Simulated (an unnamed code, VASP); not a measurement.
# One calculation of Al12Cl, two programs

The input INCAR:

```
SYSTEM = Al12Cl
PREC = Accurate
ENCUT = 520
EDIFF = 1E-6
ISMEAR = 0
SIGMA = 0.1
LREAL = .FALSE.
LASPH = .TRUE.
NELM = 80
ALGO = Fast
ISIF = 2
LWAVE = .FALSE.
LCHARG = .FALSE.
LDIPOL = .TRUE.
IDIPOL = 3
DIPOL = 0.5 0.5 0.305
GGA = PE
IVDW = 12
NBANDS = 34
```

File KPOINTS:

```
regular mesh
0
G
  5 5 1
  0 0 0
```

POSCAR

```
Al12Cl
1.0
    5.6314608543      0.0000000000      0.0000000000
    0.0000000000      5.6314608543      0.0000000000
    0.0000000000      0.0000000000     21.2495691137
Al Cl
12 1
Direct
    0.2500000000      0.2500000000      0.1882391110
    0.2500000000      0.7500000000      0.1882391110
    0.7500000000      0.2500000000      0.1882391110
    0.7500000000      0.7500000000      0.1882391110
    0.0000000000      0.0000000000      0.2857534285
    0.0000000000      0.5000000000      0.2857534285
    0.5000000000      0.0000000000      0.2857534285
    0.5000000000      0.5000000000      0.2857534285
    0.2500000000      0.2500000000      0.3835169113
    0.2500000000      0.7500000000      0.3835169113
    0.7500000000      0.2500000000      0.3835169113
    0.7500000000      0.7500000000      0.3835169113
    0.3333333333      0.4166666667      0.5294022224
```

Input for the unnamed code:

```yaml
crystal:
  lattice:
    - [5.6314608543, 0.0, 0.0]
    - [0.0, 5.6314608543, 0.0]
    - [0.0, 0.0, 21.2495691137]
  atoms:
    - { symbol: Al, position: [0.25, 0.25, 0.188239111] }
    - { symbol: Al, position: [0.25, 0.75, 0.188239111] }
    - { symbol: Al, position: [0.75, 0.25, 0.188239111] }
    - { symbol: Al, position: [0.75, 0.75, 0.188239111] }
    - { symbol: Al, position: [0.0, 0.0, 0.2857534285] }
    - { symbol: Al, position: [0.0, 0.5, 0.2857534285] }
    - { symbol: Al, position: [0.5, 0.0, 0.2857534285] }
    - { symbol: Al, position: [0.5, 0.5, 0.2857534285] }
    - { symbol: Al, position: [0.25, 0.25, 0.3835169113] }
    - { symbol: Al, position: [0.25, 0.75, 0.3835169113] }
    - { symbol: Al, position: [0.75, 0.25, 0.3835169113] }
    - { symbol: Al, position: [0.75, 0.75, 0.3835169113] }
    - { symbol: Cl, position: [0.3333333333, 0.4166666667, 0.5294022224] }
basis:
  ecutwfc: 420
kpoints:
  mp_grid: { grid: [5, 5, 1] }
hamiltonian:
  xc: pbe
  pseudopotentials: { kind: paw, paw: { folder: soft_1 } }
  dispersion: d3bj
scf:
  occupations: { method: gaussian, width: 0.1 }
output:
  forces: true
  eigenvalues: true
efield:
  axis: 3
  dipole_correction: true
  ramp_width: 0.04
```

Alike in both runs: task single point; functional PBE; dispersion D3(BJ); k mesh 5 × 5 × 1; occupations gaussian, width 0.1 eV; no spin polarisation.

```csv
,VASP,unnamed code
version,VASP 6.6.1,unnamed code
potentials or method,"VASP PAW PBE potentials, release 64 (Al, Cl)","scalar-relativistic, plane waves, PAW"
plane-wave cutoff (eV),520,420
valence electrons in the cell,43,43
```

```csv
,VASP,unnamed code,unnamed code less VASP
gap on the k mesh at the Fermi level (eV),none,none,-
rms of the force components (eV/Å),0.320,0.319,-0.0001
```

Atom by atom the forces differ by 0.001 eV/Å (rms over components). A gap of «none» marks a metal or a gap that the smearing closes.

How long it took:

- unnamed code: 31 s of wall time on 1 thread of an Arm Neoverse V2, started by `dft run input.yaml --threads 1 --pin off --max-ram 3072MiB --backend cpu --events-out ev --progress --plain --runs-dir out`.

Each run was timed once on a host shared with other jobs, which can slow it. A time includes anything else that the run computed. The unnamed code was a development build.
